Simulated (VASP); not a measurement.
Input of a VASP 6.6.1 run:

POSCAR

```
Li2S
1.0
    0.0000000000      2.8540000000      2.8540000000
    2.8540000000      0.0000000000      2.8540000000
    2.8540000000      2.8540000000      0.0000000000
Li S
2 1
Direct
    0.2487356555      0.2487356555      0.2487356555
    0.7487356555      0.7487356555      0.7487356555
    0.0000000000      0.0000000000      0.0000000000
```

File INCAR.step1:

```
SYSTEM = Li2S
  PREC = Accurate
  ENCUT = 830
  ISMEAR = 0
  SIGMA = 0.05
  LREAL = .False.
  LASPH = .True.
  NELM = 120
  NBANDS = 13
  GGA = PE
  ALGO = Normal
  EDIFF = 1E-5
  LWAVE = .True.
  LCHARG = .False.
  GGA_COMPAT = .False.
```

INCAR.step2

```
SYSTEM = Li2S
  PREC = Accurate
  ENCUT = 830
  EDIFF = 1E-6
  ISMEAR = 0
  SIGMA = 0.05
  LREAL = .False.
  LASPH = .True.
  NELM = 120
  ALGO = Normal
  ISIF = 2
  LWAVE = .False.
  LCHARG = .True.
  METAGGA = R2SCAN
  LMIXTAU = .True.
  LELF = .True.
  LVHAR = .True.
  NBANDS = 13
  ISTART = 1
  GGA_COMPAT = .False.
```

The input KPOINTS:

```
Automatic mesh
0
Gamma
  8 8 8
  0 0 0
```

Potentials or basis: VASP PAW PBE potentials, release 64 (Li_sv, S).

Command:

```console
$ cat potpaw_PBE.64/Li_sv/POTCAR potpaw_PBE.64/S/POTCAR > POTCAR
$ cp INCAR.step1 INCAR
$ mpirun -np 1 vasp_std > vasp.out
$ cp INCAR.step2 INCAR
$ mpirun -np 1 vasp_std > vasp.out
```

Q: Estimate the largest force.

A: 0.053 eV/Å.

Q: Estimate the band gap on the k mesh.

A: 3.86 eV (least direct gap 5.00 eV).

Forces on the atoms (eV/Å):
```
Li   0.016  0.016  0.016
Li   0.015  0.015  0.015
S   -0.031 -0.031 -0.031
```

Caveat: the cell differs from its parent crystal (all Li atoms moved +0.013 Å, as atom 1 towards its neighbour atom 3 (S) at 2.472 Å); the PAW data sets were made with another functional, which shifts forces and pressure a little. A k mesh can miss the band edges.

Cost: the r2SCAN single point behind this (3 atoms in its input) took 2.1 min of wall time on one MPI rank of Intel Xeon 6975P-C (Granite Rapids). The host was shared with other jobs.
